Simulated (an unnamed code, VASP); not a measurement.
## MgTe in VASP and in the unnamed code

Contents of POSCAR:

```
MgTe
1.0
    0.0000000000      3.2319988239      3.2319988239
    3.2319988239      0.0000000000      3.2319988239
    3.2319988239      3.2319988239      0.0000000000
Te Mg
1 1
Direct
    0.2500000000      0.2500000000      0.2500000000
    0.0000000000      0.0000000000      0.0000000000
```

INCAR.step1

```
SYSTEM = MgTe
  PREC = Accurate
  ENCUT = 660
  ISMEAR = 0
  SIGMA = 0.01
  LREAL = .FALSE.
  LASPH = .TRUE.
  NELM = 120
  NBANDS = 11
  GGA = PE
  ALGO = Normal
  EDIFF = 1E-5
  LWAVE = .TRUE.
  LCHARG = .FALSE.
  GGA_COMPAT = .FALSE.
```

The input INCAR.step2:

```
SYSTEM = MgTe
  PREC = Accurate
  ENCUT = 660
  EDIFF = 1E-6
  ISMEAR = 0
  SIGMA = 0.01
  LREAL = .FALSE.
  LASPH = .TRUE.
  NELM = 120
  ALGO = Normal
  ISIF = 2
  LWAVE = .FALSE.
  LCHARG = .FALSE.
  METAGGA = R2SCAN
  LMIXTAU = .TRUE.
  NBANDS = 11
  ISTART = 1
  GGA_COMPAT = .FALSE.
```

File KPOINTS:

```
Automatic mesh
0
G
  8 8 8
  0 0 0
```

The input input.yaml:

```yaml
crystal:
  lattice:
    - [0.0, 3.2319988239, 3.2319988239]
    - [3.2319988239, 0.0, 3.2319988239]
    - [3.2319988239, 3.2319988239, 0.0]
  atoms:
    - { symbol: Te, position: [0.25, 0.25, 0.25] }
    - { symbol: Mg, position: [0.0, 0.0, 0.0] }
kpoints:
  mp_grid: { grid: [8, 8, 8] }
  band_path:
    path:
      - [0.0, 0.0, 0.0]
      - [-0.5, -0.5, 0.0]
      - [-0.375, -0.375, 0.25]
      - [-0.375, 0.0, 0.375]
      - [0.0, 0.0, 0.5]
      - [-0.5, -0.25, 0.25]
    npoints: 1
hamiltonian:
  xc: r2scan
scf:
  occupations: { method: fixed }
  n_extra_bands: 4
output:
  forces: true
  stress: true
  eigenvalues: true
```

Alike in both runs: functional r2SCAN; k mesh 8 × 8 × 8; no spin polarisation.

|  | VASP | unnamed code |
| --- | --- | --- |
| version | VASP 6.6.1 | unnamed code |
| potentials or method | VASP PAW PBE potentials, release 64 (Te, Mg) | unnamed-code PAW |
| plane-wave cutoff (eV) | 660 | 500 |
| occupations | gaussian, width 0.01 eV | fixed |
| valence electrons in the cell | 8 | 26 |
| task | single point | band structure |

```tsv
	VASP	unnamed code	unnamed code less VASP
gap on the k mesh at the Fermi level (eV)	3.09	3.11	+0.016
least direct gap on the mesh (eV)	3.09	3.11	+0.016
pressure (GPa)	-0.1	0.0	+0.09
```

VASP's potentials were made for PBE, not for r2SCAN. VASP's potentials hold 8 valence electrons a cell and the unnamed code's 26, so a difference there can come from the potentials and not from the codes.

Spin-orbit coupling is off throughout.

How long it took:

|  | VASP | unnamed code |
| --- | --- | --- |
| wall time | not given | 3.5 s |
| run on | 1 core | 2 threads |
| processor | Intel Xeon 6975P-C (Granite Rapids) | AMD EPYC 7R13 (Zen 3) |
| launch command | `mpirun -np 1 vasp_std > vasp.out` | `dft run input.yaml --threads 2 --pin off --max-ram 29491MiB --backend cpu --events-out ev --progress --plain --runs-dir out` |

Each time is that of a single run on a host shared with other jobs, which can slow it. A time includes anything else that the run computed. The unnamed code was a development build.
